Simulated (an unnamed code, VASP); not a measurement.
**One calculation of I, two programs**

```xyz
3
Lattice="4.7041 0.0000 0.0000 -2.3521 4.0739 0.0000 0.0000 0.0000 6.0165" Properties=species:S:1:pos:R:3 pbc="T T T"
I     1.5688    0.0000    2.0055
I    -0.7844    1.3586    4.0110
I     1.5676    2.7152    0.0000
```

Alike in both runs: functional PBEsol; k mesh 6 × 6 × 4; occupations gaussian, width 0.1 eV; no spin polarisation.

The unnamed code relaxed the structure, and its values are those at the end. VASP's run is a single point on that final structure, the one shown.

|  | VASP | unnamed code |
| --- | --- | --- |
| version | VASP 6.6.1 | unnamed code |
| potentials or method | VASP PAW PBE potentials, release 64 (I) | scalar-relativistic, plane waves, PAW |
| plane-wave cutoff (eV) | 520 | 420 |
| valence electrons in the cell | 21 | 51 |

|  | VASP | unnamed code | unnamed code less VASP |
| --- | --- | --- | --- |
| gap on the k mesh at the Fermi level (eV) | none | none | - |
| pressure (GPa) | 0.0 | 0.0 | -0.01 |

VASP's potentials were made for PBE, not for PBEsol. A gap of «none» marks a metal or a gap that the smearing closes. VASP's potentials hold 21 valence electrons a cell and the unnamed code's 51, so a difference there can come from the potentials and not from the codes.

Neither program's run includes spin-orbit coupling.
